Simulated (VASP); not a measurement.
Wanted: the native input for a VASP 6.6.1 run.

* Task: single point
* Functional: PBEsol
* Potentials or basis: VASP PAW PBE potentials, release 64 (La, H)
* Cutoff: 520 eV
* k mesh: 10 × 10 × 10
* Occupations: gaussian, width 0.05 eV
* Spin: no spin polarisation
* Dipole correction: no
* Further INCAR settings: ALGO = Fast; EDIFF = 1e-07; NBANDS = 14

The structure of LaH2 lies in POSCAR:

```
LaH2
1.0
   -1.9781620485      1.9781620485      2.7968257767
    1.9781620485     -1.9781620485      2.7968257767
    1.9781620485      1.9781620485     -2.7968257767
La H
1 2
Direct
    0.0000000000      0.0000000000      0.0000000000
    0.7500000000      0.2500000000      0.5000000000
    0.2500000000      0.7500000000      0.5000000000
```

One way to write it, as run:

INCAR

```
SYSTEM = LaH2
PREC     = Accurate       ! precision mode
ENCUT    = 520            ! plane-wave cutoff, eV
EDIFF    = 1E-7           ! SCF threshold, eV
ISMEAR   = 0              ! smearing method
SIGMA    = 0.05           ! smearing width, eV
LREAL    = .FALSE.        ! projectors in reciprocal space
LASPH    = .TRUE.         ! aspherical terms in the spheres
NELM     = 100            ! most SCF steps
ALGO     = Fast           ! electronic algorithm
ISIF     = 2              ! what is computed and relaxed
LWAVE    = .FALSE.        ! write WAVECAR
LCHARG   = .FALSE.        ! write CHGCAR
GGA      = PS             ! functional
NBANDS   = 14             ! bands
```

KPOINTS

```
Automatic mesh
0
G
  10 10 10
  0 0 0
```

Potentials or basis: VASP PAW PBE potentials, release 64 (La, H).

Command:

```console
$ cat potpaw_PBE.64/La/POTCAR potpaw_PBE.64/H/POTCAR > POTCAR
$ mpirun -np 1 vasp_std > vasp.out
```

It gave:

```json
{
  "Pressure": "-0.1 GPa",
  "Band gap on the k mesh": "zero (an odd number of electrons rules out a gap without spin polarisation)"
}
```

Caveat: the PAW data sets were made with another functional, which shifts forces and pressure a little; spin-orbit coupling is left out, which moves the levels of the heavy elements.

Wall time 2.5 min on 1 thread of Intel(R) Xeon(R) Platinum 8488C (Sapphire Rapids), on a shared host, peak memory 0.23 GiB.
